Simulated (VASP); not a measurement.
Crystal: Al2H.

```xyz
6
Lattice="4.7835 0.0000 0.0000 0.0000 5.2118 0.0000 0.0000 0.0000 3.1952" Properties=species:S:1:pos:R:3 pbc="T T T"
Al    3.6104    0.8119    1.5976
Al    1.1731    4.3999    1.5976
Al    3.5648    3.4178    0.0000
Al    1.2186    1.7940    0.0000
H     2.3917    2.6059    1.5976
H     0.0000    0.0000    0.0000
```

The cell was generated, and may not be a known phase.

| Property | Result |
| --- | --- |
| Program | VASP 6.6.1 |
| Task | relaxation of cell and atoms |
| Functional | PBE |
| Potentials or basis | VASP PAW PBE potentials, release 64 (Al, H) |
| Cutoff | 500 eV |
| k mesh | 4 × 3 × 5 |
| Occupations | gaussian, width 0.2 eV |
| Spin | no spin polarisation |

At the start: pressure -5.4 GPa; volume 13.28 Å³/atom.

Question: How do energy, volume and symmetry change on relaxing?

Answer: Over 14 steps the energy falls by 64.0 meV/atom and the volume is 12.40 Å³/atom (-6.6 %); space group Pnnm (No. 58, to 0.1 Å) before and after.

Step by step:
```tsv
step	energy change (eV)	largest force (eV/Å)	pressure (GPa)	volume (Å³)
1	0.0000	0.2687	-5.39	79.66
2	-0.1447	0.2967	-1.59	74.61
3	-0.1667	0.3014	0.79	72.17
4	-0.1669	0.3015	1.04	71.92
5	-0.2072	0.2307	1.11	71.89
6	-0.2951	0.1823	1.54	71.71
7	-0.2040	0.5158	5.54	70.93
8	-0.3272	0.2315	2.05	71.56
9	-0.3310	0.3333	3.01	71.35
10	-0.3354	0.2820	2.48	71.45
11	-0.3709	0.1980	0.99	73.14
12	-0.3749	0.1592	0.42	73.94
13	-0.3830	0.0914	-0.09	74.22
14	-0.3842	0.0567	-0.35	74.38
```

Final structure:
```
Al H
1.0
     4.20759    0.00000    0.00000
     0.00000    5.38146    0.00000
     0.00000    0.00000    3.28496
Al H
4 2
Direct
  0.72894 0.17442 0.50000
  0.27106 0.82558 0.50000
  0.77106 0.67442 0.00000
  0.22894 0.32558 0.00000
  0.50000 0.50000 0.50000
  0.00000 0.00000 0.00000
```

Caveat: the k points lie up to 0.39 Å⁻¹ apart in the final cell, too coarse for converged energies and pressures of a metal; the relaxation stopped at a loose force limit of 0.08 eV/Å, so its end isn't a converged minimum.

The PBE cell relaxation behind this (6 atoms in its input) took 2.4 min on one MPI rank of Intel Xeon 8481C. The command was `mpirun -np 1 vasp_std > vasp.out`. The host was shared with other jobs.
